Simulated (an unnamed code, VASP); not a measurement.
**Two plane-wave programs on Al**

The input INCAR:

```
PREC     = Accurate       # precision mode
ENCUT    = 600            # plane-wave cutoff, eV
EDIFF    = 1E-7           # SCF threshold, eV
ISMEAR   = 0              # smearing method
SIGMA    = 0.1            # smearing width, eV
LREAL    = F              # projectors in reciprocal space
LASPH    = T              # aspherical terms in the spheres
NELM     = 60             # most SCF steps
ALGO     = Fast           # electronic algorithm
ISIF     = 3              # what is computed and relaxed
LWAVE    = F              # write WAVECAR
LCHARG   = F              # write CHGCAR
GGA      = PS             # functional
IVDW     = 12             # dispersion correction
IBRION   = 2              # ionic algorithm
NSW      = 100            # ionic steps
EDIFFG   = -0.005         # ionic threshold
```

KPOINTS

```
regular mesh
0
Gamma
  18 18 6
```

File POSCAR:

```
Al
1.0
    2.8270770242      0.0000000000      0.0000000000
   -1.4135385121      2.4483205214      0.0000000000
    0.0000000000      0.0000000000      9.1859930700
Al
4
Direct
    0.0000000000      0.0000000000      0.0000000000
    0.3333333300      0.6666666700      0.2500000000
    0.0000000000      0.0000000000      0.5000000000
    0.6666666700      0.3333333300      0.7500000000
```

Input for the unnamed code:

```yaml
crystal:
  lattice:
    - [2.8270770242, 0.0, 0.0]
    - [-1.4135385121, 2.4483205214, 0.0]
    - [0.0, 0.0, 9.18599307]
  atoms:
    - { symbol: Al, position: [0.0, 0.0, 0.0] }
    - { symbol: Al, position: [0.33333333, 0.66666667, 0.25] }
    - { symbol: Al, position: [0.0, 0.0, 0.5] }
    - { symbol: Al, position: [0.66666667, 0.33333333, 0.75] }
basis:
  ecutwfc: 420
kpoints:
  mp_grid: { grid: [18, 18, 6] }
hamiltonian:
  xc: pbesol
  dispersion: d3bj
scf:
  occupations: { method: gaussian, width: 0.1 }
output:
  forces: true
  stress: true
  eigenvalues: true
relax:
  adjacent_minimum: "off"
  f_tol: 0.005
  max_steps: 80
  cell: { stress_tol: 0.05 }
```

Alike in both runs: task relaxation of cell and atoms; functional PBEsol; dispersion D3(BJ); k mesh 18 × 18 × 6; occupations gaussian, width 0.1 eV; no spin polarisation.

|  | VASP | unnamed code |
| --- | --- | --- |
| version | VASP 6.6.1 | unnamed code |
| potentials or method | VASP PAW PBE potentials, release 64 (Al) | scalar-relativistic, plane waves, PAW |
| plane-wave cutoff (eV) | 600 | 420 |
| valence electrons in the cell | 12 | 12 |

```csv
,VASP,unnamed code,unnamed code less VASP
"gap on the k mesh at the Fermi level, each at its own relaxed structure (eV)",none,none,-
relaxed volume (Å³/atom),15.62,15.62,-0.008
relaxed length of the cell vector where the two differ most in proportion (Å),9.196,9.193,-0.0036
```

VASP's potentials were made for PBE, not for PBEsol. A gap of «none» marks a metal or a gap that the smearing closes.

Time and hardware:

- unnamed code: 45 s of wall time on 1 thread of an Intel Xeon Platinum 8259CL (Skylake/Cascade Lake), started by `dft run input.yaml --threads 1 --pin off --max-ram 2560MiB --backend cpu --events-out ev --progress --plain --runs-dir out`.

Each time is that of a single run on a host shared with other jobs, which can slow it. The unnamed code's time covers its whole relaxation, of 5 steps. The unnamed code was a development build. These times show the scale of the cost.
